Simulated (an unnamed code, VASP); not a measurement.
## Two plane-wave programs on Pb2Cl3

Contents of INCAR:

```
SYSTEM = Pb2Cl3
PREC = Accurate
ENCUT = 520
EDIFF = 1E-6
ISMEAR = 0
SIGMA = 0.1
LREAL = .FALSE.
LASPH = .TRUE.
NELM = 60
ALGO = Normal
ISIF = 2
LWAVE = .FALSE.
LCHARG = .TRUE.
GGA = PE
LELF = .TRUE.
LVHAR = .TRUE.
NBANDS = 60
```

File KPOINTS:

```
Automatic mesh
0
G
  3 3 3
  0 0 0
```

File POSCAR:

```
Pb2Cl3
1.0
    3.5572512683      2.0537799773      6.4747315029
   -3.5572512683      2.0537799773      6.4747315029
    0.0000000000     -4.1075599548      6.4747315029
Pb Cl
4 6
Direct
    0.8521800000      0.8521800000      0.8521800000
    0.6478200000      0.6478200000      0.6478200000
    0.1478200000      0.1478200000      0.1478200000
    0.3521800000      0.3521800000      0.3521800000
    0.0562500000      0.4437500000      0.7500000000
    0.7500000000      0.0562500000      0.4437500000
    0.4437500000      0.7500000000      0.0562500000
    0.9437500000      0.5562500000      0.2500000000
    0.2500000000      0.9437500000      0.5562500000
    0.5562500000      0.2500000000      0.9437500000
```

Input for the unnamed code:

```yaml
crystal:
  lattice:
    - [3.5572512683, 2.0537799773, 6.4747315029]
    - [-3.5572512683, 2.0537799773, 6.4747315029]
    - [0.0, -4.1075599548, 6.4747315029]
  atoms:
    - { symbol: Pb, position: [0.85218, 0.85218, 0.85218] }
    - { symbol: Pb, position: [0.64782, 0.64782, 0.64782] }
    - { symbol: Pb, position: [0.14782, 0.14782, 0.14782] }
    - { symbol: Pb, position: [0.35218, 0.35218, 0.35218] }
    - { symbol: Cl, position: [0.05625, 0.44375, 0.75] }
    - { symbol: Cl, position: [0.75, 0.05625, 0.44375] }
    - { symbol: Cl, position: [0.44375, 0.75, 0.05625] }
    - { symbol: Cl, position: [0.94375, 0.55625, 0.25] }
    - { symbol: Cl, position: [0.25, 0.94375, 0.55625] }
    - { symbol: Cl, position: [0.55625, 0.25, 0.94375] }
basis:
  ecutwfc: 420
kpoints:
  mp_grid: { grid: [3, 3, 3] }
hamiltonian:
  xc: pbe
scf:
  occupations: { method: gaussian, width: 0.1 }
  lower_state_search: "off"
output:
  forces: true
  stress: true
  eigenvalues: true
```

Alike in both runs: task single point; functional PBE; k mesh 3 × 3 × 3; occupations gaussian, width 0.1 eV; no spin polarisation.

```csv
,VASP,unnamed code
version,VASP 6.6.1,unnamed code
potentials or method,"VASP PAW PBE potentials, release 64 (Pb_d, Cl)","scalar-relativistic, plane waves, PAW"
plane-wave cutoff (eV),520,420
valence electrons in the cell,98,98
```

```tsv
	VASP	unnamed code	unnamed code less VASP
gap on the k mesh at the Fermi level (eV)	none	none	-
pressure (GPa)	8.5	8.5	+0.07
traceless stress, the component that is largest in VASP (GPa)	-0.98	-0.97	+0.006
rms of the force components (eV/Å)	0.092	0.092	-0.0001
```

Atom by atom the forces differ by 0.000 eV/Å (rms over components). A gap of «none» marks a metal or a gap that the smearing closes.

Neither program's run includes spin-orbit coupling.

Time and hardware:

|  | unnamed code | VASP |
| --- | --- | --- |
| wall time | 8.4 s | not given |
| run on | 1 thread | 1 core |
| processor | Arm Neoverse V1 | Intel Xeon Platinum 8259CL (Skylake/Cascade Lake) |
| launch command | `dft run input.yaml --threads 1 --pin off --max-ram 2560MiB --backend cpu --events-out ev --progress --plain --runs-dir out` | `mpirun -np 1 vasp_std > vasp.out` |

Each time is that of a single run on a shared host, so it is rough. A run may also have computed things that aren't shown. The unnamed code was a development build.
